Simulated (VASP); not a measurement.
# AlHF2 (P-3m1) in VASP: a series of runs

The runs below take AlHF2 through single point, relaxation of cell and atoms, with PBE.

Program: VASP 6.6.1. These are calculated values, not measurements. Logs are shortened: lines on timing, memory, paths and dates and some standing lists are left out, and cuts for length are marked.

## Step 1: The cell of the first run

It takes space group P-3m1 (No. 164, trigonal). The conventional cell has a = 3.004 Å, b = 3.004 Å, c = 5.349 Å, α = 90.00°, β = 90.00°, γ = 120.00°. Al (site symmetry -3m) has 6 F at 2.18 Å and 2 H at 2.67 Å and 6 Al at 3.00 Å within 3.1 Å. Within 3.1 Å of H (site symmetry -3m) lie 6 F at 2.20 Å and 2 Al at 2.67 Å and 6 H at 3.00 Å. Within 3.3 Å of F (site symmetry 3m) lie 3 Al at 2.18 Å and 3 H at 2.20 Å and 12 F at 3.00 to 3.20 Å.

The cell was generated, and may not be a known phase.

## Step 2: Single point, PBE, collinear spin

INCAR reads:

```
SYSTEM = AlHF2
PREC = Accurate
ENCUT = 600
EDIFF = 1E-6
ISMEAR = 0
SIGMA = 0.1
LREAL = .FALSE.
LASPH = .TRUE.
NELM = 200
ALGO = Normal
ISIF = 2
LWAVE = .FALSE.
LCHARG = .FALSE.
ISPIN = 2
MAGMOM = 0 0 1 1
LORBIT = 11
GGA = PE
NBANDS = 21
GGA_COMPAT = .FALSE.
```

KPOINTS reads:

```
Automatic mesh
0
G
  6 6 4
  0 0 0
```

POSCAR reads:

```
AlHF2
1.0
    3.0037937200      0.0000000000      0.0000000000
   -1.5018968600      2.6013616700      0.0000000000
    0.0000000000      0.0000000000      5.3491229100
Al H F
1 1 2
Direct
    0.0000000000      0.0000000000      0.0000000000
    0.0000000000      0.0000000000      0.5000000000
    0.3333333300      0.6666666700      0.2483033800
    0.6666666700      0.3333333300      0.7516966200
```

Potentials or basis: VASP PAW PBE potentials, release 64 (Al, H, F).

On the command line:

```
$ cat potpaw_PBE.64/Al/POTCAR potpaw_PBE.64/H/POTCAR potpaw_PBE.64/F/POTCAR > POTCAR
$ mpirun -np 1 vasp_std > vasp.out
```

OUTCAR:

```text
SYSTEM = AlHF2
   PREC = Accurate
   ENCUT = 600
   EDIFF = 1E-6
   ISMEAR = 0
   LREAL = .FALSE.
   LASPH = .TRUE.
   NELM = 200
   ISIF = 2
   ISPIN = 2
   LORBIT = 11
   GGA = PE

 ion  position               nearest neighbor table
   1  0.000  0.000  0.000-   3 2.18   4 2.18   4 2.18   3 2.18   4 2.18   3 2.18
   2  0.000  0.000  0.500-
   3  0.333  0.667  0.248-   1 2.18   1 2.18   1 2.18
   4  0.667  0.333  0.752-   1 2.18   1 2.18   1 2.18

  LATTYP: Found a hexagonal cell.
 ALAT       =     3.0037937200
 C/A-ratio  =     1.7807890317

  Lattice vectors:

 A1 = (   3.0037937200,   0.0000000000,   0.0000000000)
 A2 = (  -1.5018968600,   2.6013616700,   0.0000000000)
 A3 = (   0.0000000000,   0.0000000000,   5.3491229100)

Analysis of symmetry for initial positions (statically):
=====================================================================
 Subroutine PRICEL returns:
 Original cell was already a primitive cell.

 Routine SETGRP: Setting up the symmetry group for a
 hexagonal supercell.

 Subroutine GETGRP returns: Found 12 space group operations
 (whereof 12 operations were pure point group operations)
 out of a pool of 24 trial point group operations.

The static configuration has the point symmetry D_3d.

Analysis of symmetry for dynamics (positions and initial velocities):
=====================================================================
 Subroutine PRICEL returns:
 Original cell was already a primitive cell.

 Routine SETGRP: Setting up the symmetry group for a
 hexagonal supercell.

 Subroutine GETGRP returns: Found 12 space group operations
 (whereof 12 operations were pure point group operations)
 out of a pool of 24 trial point group operations.

The dynamic configuration has the point symmetry D_3d.

Analysis of structural, dynamic, and magnetic symmetry:
=====================================================================
 Subroutine PRICEL returns:
 Original cell was already a primitive cell.

 Routine SETGRP: Setting up the symmetry group for a
 hexagonal supercell.

 Subroutine GETGRP returns: Found 12 space group operations
 (whereof 12 operations were pure point group operations)
 out of a pool of 24 trial point group operations.

The overall configuration has the point symmetry D_3d.

 Subroutine INISYM returns: Found 12 space group operations
 (whereof 12 operations are pure point group operations),
 and found     1 'primitive' translations

----------------------------------------------------------------------------------------

                                     Primitive cell

  volume of cell :      41.7978

  direct lattice vectors                    reciprocal lattice vectors
     3.003793720  0.000000000  0.000000000     0.332912341  0.192207030  0.000000000
    -1.501896860  2.601361670  0.000000000     0.000000000  0.384414060  0.000000000
     0.000000000  0.000000000  5.349122910     0.000000000  0.000000000  0.186946536

  length of vectors
     3.003793720  3.003793721  5.349122910     0.384414060  0.384414060  0.186946536

  position of ions in fractional coordinates (direct lattice)
     0.000000000  0.000000000  0.000000000
     0.000000000  0.000000000  0.500000000
     0.333333330  0.666666670  0.248303380
     0.666666670  0.333333330  0.751696620

  ion indices of the primitive-cell ions
   primitive index   ion index
                 1           1
                 2           2
                 3           3
                 4           4

----------------------------------------------------------------------------------------

 KPOINTS: Automatic mesh

Automatic generation of k-mesh.
 Grid dimensions read from file:
 generate k-points for:    6    6    4

 Generating k-lattice:

  Cartesian coordinates                     Fractional coordinates (reciprocal lattice)
     0.055485390  0.032034505  0.000000000     0.166666667 -0.000000000  0.000000000
     0.000000000  0.064069010  0.000000000     0.000000000  0.166666667  0.000000000
     0.000000000  0.000000000  0.046736634     0.000000000  0.000000000  0.250000000

  Length of vectors
     0.064069010  0.064069010  0.046736634

  Shift w.r.t. Gamma in fractional coordinates (k-lattice)
     0.000000000  0.000000000  0.000000000

 Subroutine IBZKPT returns following result:
 ===========================================

 Found     24 irreducible k-points:

 Following reciprocal coordinates:
            Coordinates               Weight
  0.000000  0.000000  0.000000      1.000000
  0.166667 -0.000000  0.000000      6.000000
  0.333333 -0.000000  0.000000      6.000000
  0.500000 -0.000000  0.000000      3.000000
  0.166667  0.166667  0.000000      6.000000
  0.333333  0.166667  0.000000     12.000000
[... 16 lines left out ...]
  0.333333  0.166667  0.500000     12.000000
  0.333333  0.333333  0.500000      2.000000
   k-points           NKPTS =     24   k-points in BZ     NKDIM =     24   number of bands    NBANDS=     21
   number of dos      NEDOS =    301   number of ions     NIONS =      4
   total plane-waves  NPLWV =  27648
   dimension x,y,z NGX =    24 NGY =   24 NGZ =   48
   dimension x,y,z NGXF=    48 NGYF=   48 NGZF=   96
   ions per type =               1   1   2
   NGX,Y,Z   is equivalent  to a cutoff of  13.28, 13.28, 14.92 a.u.
   NGXF,Y,Z  is equivalent  to a cutoff of  26.57, 26.57, 29.84 a.u.
 SYSTEM =  AlHF2
   PREC   = accura    normal or accurate (medium, high low for compatibility)
   ISTART =      0    job   : 0-new  1-cont  2-samecut
   ICHARG =      2    charge: 1-file 2-atom 10-const
   ISPIN  =      2    spin polarized calculation?
   LNONCOLLINEAR =      F non collinear calculations
   LSORBIT =      F    spin-orbit coupling
   LASPH  =      T    aspherical Exc in radial PAW
   ENCUT  =  600.0 eV  44.10 Ry    6.64 a.u.   6.00  6.00 10.68*2*pi/ulx,y,z
   NELM   =    200;   NELMIN=  2; NELMDL= -5     # of ELM steps
   EDIFF  = 0.1E-05   stopping-criterion for ELM
   LREAL  =      F    real-space projection
   EDIFFG = 0.1E-04   stopping-criterion for IOM
   NSW    =      0    number of steps for IOM
   IBRION =     -1    ionic relax: 0-MD 1-quasi-New 2-CG
   NFREE  =      0    steps in history (QN), initial steepest desc. (CG)
   ISIF   =      2    stress and relaxation
   ISYM   =      2    0-nonsym 1-usesym 2-fastsym
   POTIM  = 0.5000    time-step for ionic-motion
   TEBEG  =    0.0;   TEEND  =   0.0 temperature during run
   PSTRESS=    0.0 pullay stress
   NELECT =      18.0000    total number of electrons
   NUPDOWN=      -1.0000    fix difference up-down
   EMIN   =  10.00;   EMAX   =-10.00  energy-range for DOS
   EFERMI =   0.00;   METHOD = LEGACY
   ISMEAR =     0;   SIGMA  =   0.10  broadening in eV -4-tet -1-fermi 0-gaus
   EFERMI_NEDOS =   21; number of points for ismear=-14 and -15
   IALGO  =     38    algorithm
   IMIX   =      4    mixing-type and parameters
     AMIX     =   0.40;   BMIX     =  1.00
     AMIX_MAG =   1.60;   BMIX_MAG =  1.00
  volume/ion in A,a.u.               =      10.45        70.52
  Fermi-wavevector in a.u.,A,eV,Ry     =   1.236273  2.336218 20.794763  1.528372
  Thomas-Fermi vector in A             =   2.370889
   LORBIT       =     11    0 simple, 1 ext, 2 COOP (PROOUT), +10 PAW based schemes
   GGA     = PE    functional components
   LHFCALC =     F    Hartree Fock is set to
   AEXX    =    0.0000 exact exchange contribution
   IVDW    =     0    specifies the selected vdW correction
   LEPSILON=     F    determine dielectric tensor
   LRPA    =     F    only Hartree local field effects (RPA)
 spin polarized calculation
 Gauss-broadening in eV      SIGMA  =   0.10
  energy-cutoff  :      600.00
  volume of cell :       41.80
 maximum number of plane-waves:      1416
   NGX = 11   NGY = 11   NGZ = 21

 number of electron      18.0000014 magnetization       0.9323683

 Free energy of the ion-electron system (eV)
  ---------------------------------------------------
  ext. energy  EPLUGINS =         0.00000000
  ---------------------------------------------------
  free energy    TOTEN  =       -14.27090416 eV

  energy without entropy =      -14.26867596  energy(sigma->0) =      -14.26979006

 E-fermi :   4.6866     XC(G=0):  -9.6524

 val. band max:        4.6311493556   @ k =   0.3333  -0.0000   0.2500
 cond. band min:       4.7927381338   @ k =   0.1667  -0.0000   0.0000
 fundamental gap:      0.1615887782
 Fermi energy:         4.6865524185

 spin component 1

 k-point     1 :       0.0000    0.0000    0.0000
  band No.  band energies     occupation
      1     -21.3410      1.00000
      2     -20.9521      1.00000
      3      -5.3036      1.00000
      4      -1.8577      1.00000
      5      -1.8135      1.00000
      6      -1.8135      1.00000
[... 13 lines left out ...]
     20      20.8406      0.00000
     21      21.2974      0.00000

 k-point     2 :       0.1667   -0.0000    0.0000
  band No.  band energies     occupation
      1     -21.2339      1.00000
      2     -20.8964      1.00000
      3      -5.0094      1.00000
      4      -2.7559      1.00000
      5      -2.3553      1.00000
      6      -1.9634      1.00000
[... 13 lines left out ...]
     20      21.4205      0.00000
     21      22.9247      0.00000

 k-point     3 :       0.3333   -0.0000    0.0000
  band No.  band energies     occupation
      1     -20.9998      1.00000
      2     -20.7945      1.00000
      3      -4.5608      1.00000
      4      -3.7305      1.00000
      5      -3.1434      1.00000
      6      -2.2262      1.00000
[... 13 lines left out ...]
     20      21.1564      0.00000
     21      23.0323      0.00000
[... 457 lines left out ...]
 k-point    23 :       0.3333    0.1667    0.5000
  band No.  band energies     occupation
      1     -20.8376      1.00000
      2     -20.7841      1.00000
      3      -4.4344      1.00000
      4      -4.0966      1.00000
      5      -2.8769      1.00000
      6      -2.7026      1.00000
[... 13 lines left out ...]
     20      21.9636      0.00000
     21      23.8729      0.00000

 k-point    24 :       0.3333    0.3333    0.5000
  band No.  band energies     occupation
      1     -20.7672      1.00000
      2     -20.7672      1.00000
      3      -3.8764      1.00000
      4      -3.6530      1.00000
      5      -3.6530      1.00000
      6      -3.5377      1.00000
[... 13 lines left out ...]
     20      23.0980      0.00000
     21      23.3171      0.00000
 Fermi energy:         4.6865524185

 spin component 2

 k-point     1 :       0.0000    0.0000    0.0000
  band No.  band energies     occupation
      1     -21.2485      1.00000
      2     -20.8657      1.00000
      3      -5.1065      1.00000
      4      -1.7542      1.00000
      5      -1.7362      1.00000
      6      -1.7362      1.00000
[... 13 lines left out ...]
     20      20.8776      0.00000
     21      21.3863      0.00000

 k-point     2 :       0.1667   -0.0000    0.0000
  band No.  band energies     occupation
      1     -21.1424      1.00000
      2     -20.8098      1.00000
      3      -4.8573      1.00000
      4      -2.4643      1.00000
      5      -2.2325      1.00000
      6      -1.8846      1.00000
[... 13 lines left out ...]
     20      22.1214      0.00000
     21      24.2023      0.00000

 k-point     3 :       0.3333   -0.0000    0.0000
  band No.  band energies     occupation
      1     -20.9104      1.00000
      2     -20.7072      1.00000
      3      -4.4713      1.00000
      4      -3.5004      1.00000
      5      -2.9445      1.00000
      6      -2.1462      1.00000
[... 13 lines left out ...]
     20      22.1296      0.00000
     21      23.8617      0.00000
[... 457 lines left out ...]
 k-point    23 :       0.3333    0.1667    0.5000
  band No.  band energies     occupation
      1     -20.7505      1.00000
      2     -20.6954      1.00000
      3      -4.3531      1.00000
      4      -3.8608      1.00000
      5      -2.7619      1.00000
      6      -2.5872      1.00000
[... 13 lines left out ...]
     20      22.7302      0.00000
     21      24.0425      0.00000

 k-point    24 :       0.3333    0.3333    0.5000
  band No.  band energies     occupation
      1     -20.6795      1.00000
      2     -20.6795      1.00000
      3      -3.8002      1.00000
      4      -3.5725      1.00000
      5      -3.5725      1.00000
      6      -3.2007      1.00000
[... 13 lines left out ...]
     20      23.1613      0.00000
     21      23.6796      0.00000

------------------------ aborting loop because EDIFF is reached ----------------------------------------

  FORCE on cell =-STRESS in cart. coord.  units (eV):
  Direction    XX          YY          ZZ          XY          YZ          ZX
  --------------------------------------------------------------------------------------
  -------------------------------------------------------------------------------------
  Total        1.0610467      1.0610467     -1.2229796     -0.0000000      0.0000000      0.0000000
  in kB       40.6716378     40.6716378    -46.8787881     -0.0000000      0.0000000      0.0000000
  external PRESSURE =      11.4881625 kB  Pullay stress =       0.0000000 kB

 VOLUME and BASIS-vectors are now :
 -----------------------------------------------------------------------------
  energy-cutoff  :      600.00
  volume of cell :       41.80
      direct lattice vectors                 reciprocal lattice vectors
     3.003793720  0.000000000  0.000000000     0.332912341  0.192207030  0.000000000
    -1.501896860  2.601361670  0.000000000     0.000000000  0.384414060  0.000000000
     0.000000000  0.000000000  5.349122910     0.000000000  0.000000000  0.186946536

 POSITION                                       TOTAL-FORCE (eV/Angst)
 -----------------------------------------------------------------------------------
      0.00000      0.00000      0.00000        -0.000000      0.000000      0.000000
      0.00000      0.00000      2.67456        -0.000000      0.000000      0.000000
     -0.00000      1.73424      1.32821         0.000000      0.000000     -1.547854
      1.50190      0.86712      4.02092         0.000000     -0.000000      1.547854
 -----------------------------------------------------------------------------------
    total drift:                                0.000000      0.000000     -0.000000

  FREE ENERGIE OF THE ION-ELECTRON SYSTEM (eV)
  ---------------------------------------------------
  free  energy   TOTEN  =       -14.2709041597 eV

  energy  without entropy=      -14.2686759575  energy(sigma->0) =      -14.26979006

 total charge

# of ion       s       p       d       tot
------------------------------------------
    1        0.412   0.206   0.000   0.618
    2        0.409   0.003   0.000   0.412
    3        1.760   4.281   0.000   6.041
    4        1.760   4.281   0.000   6.041
--------------------------------------------------
tot          4.341   8.770   0.000  13.111

 magnetization (x)

# of ion       s       p       d       tot
------------------------------------------
    1        0.003   0.005   0.000   0.009
    2        0.367   0.001   0.000   0.367
    3        0.005   0.042   0.000   0.047
    4        0.005   0.042   0.000   0.047
--------------------------------------------------
tot          0.380   0.091   0.000   0.471
```

It used 26 s of CPU time on 1 thread of Intel Xeon 8259CL (shared host).

Results:

```yaml
Free_energy: -14.2709 eV
Pressure: 1.1 GPa
Largest_force: 1.548 eV/Å
Net_moment: 0.93 μB per cell
Site_moments: Al +0.01; H +0.37; F +0.05 μB
Valence_electrons_inside_the_program's_atomic_spheres: Al 0.62; H 0.41; F 6.04
```

Forces in eV/Å, atoms in the order of the input:
```
Al   0.000  0.000  0.000
H    0.000  0.000  0.000
F    0.000  0.000 -1.548
F    0.000  0.000  1.548
```

Stress tensor (GPa, compression positive):
```
 4.07  0.00  0.00
 0.00  4.07  0.00
 0.00  0.00 -4.69
```

Caveat: the k points lie up to 0.40 Å⁻¹ apart; a moment this small can come from the mesh or the smearing; forces of over 1 eV/Å act on the atoms, so gaps and moduli don't describe the material at rest.

(Part 1 of 2 ends here.)
